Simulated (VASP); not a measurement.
Here is a VASP 6.6.1 calculation.

The input INCAR:

```
SYSTEM = Ta3N
PREC     = Accurate       ! precision mode
ENCUT    = 520            ! plane-wave cutoff, eV
EDIFF    = 1E-6           ! SCF threshold, eV
ISMEAR   = 0              ! smearing method
SIGMA    = 0.15           ! smearing width, eV
LREAL    = .FALSE.        ! projectors in reciprocal space
LASPH    = .TRUE.         ! aspherical terms in the spheres
NELM     = 80             ! most SCF steps
ALGO     = Normal         ! electronic algorithm
ISIF     = 2              ! what is computed and relaxed
LWAVE    = .FALSE.        ! write WAVECAR
LCHARG   = .FALSE.        ! write CHGCAR
GGA      = PS             ! functional
NBANDS   = 27             ! bands
```

Contents of KPOINTS:

```
regular mesh
0
G
  24 24 8
  0 0 0
```

POSCAR

```
Ta3N
1.0
    3.1675342616      0.0000000000      0.0000000000
   -1.5837671308      2.7431651379      0.0000000000
    0.0000000000      0.0000000000      6.6849452674
Ta N
3 1
Direct
    0.0000000000      0.0000000000      0.5000000000
    0.3333333333      0.6666666667      0.1725859860
    0.6666666667      0.3333333333      0.8274140140
    0.0000000000      0.0000000000      0.0000000000
```

Potentials or basis: VASP PAW PBE potentials, release 64 (Ta_pv, N).

The run is started by

```sh
$ cat potpaw_PBE.64/Ta_pv/POTCAR potpaw_PBE.64/N/POTCAR > POTCAR
$ mpirun -np 1 vasp_std > vasp.out
```

(1) Predict the pressure.

(2) What does it give for the band gap on the k mesh?

(3) Estimate the largest force.

Results:

(1) 1.7 GPa.

(2) zero (bands 19 and 20 overlap by 0.87 eV).

(3) 0.755 eV/Å.

Caveat: the stress differs along the axes, from -6 to 16 GPa; the PAW data sets were made with another functional, which shifts forces and pressure a little; spin-orbit coupling is left out, which moves the levels of the heavy elements.

The PBEsol single point behind this (4 atoms in its input) took 15 min on one MPI rank of Intel Xeon 8259CL. The host was shared with other jobs.
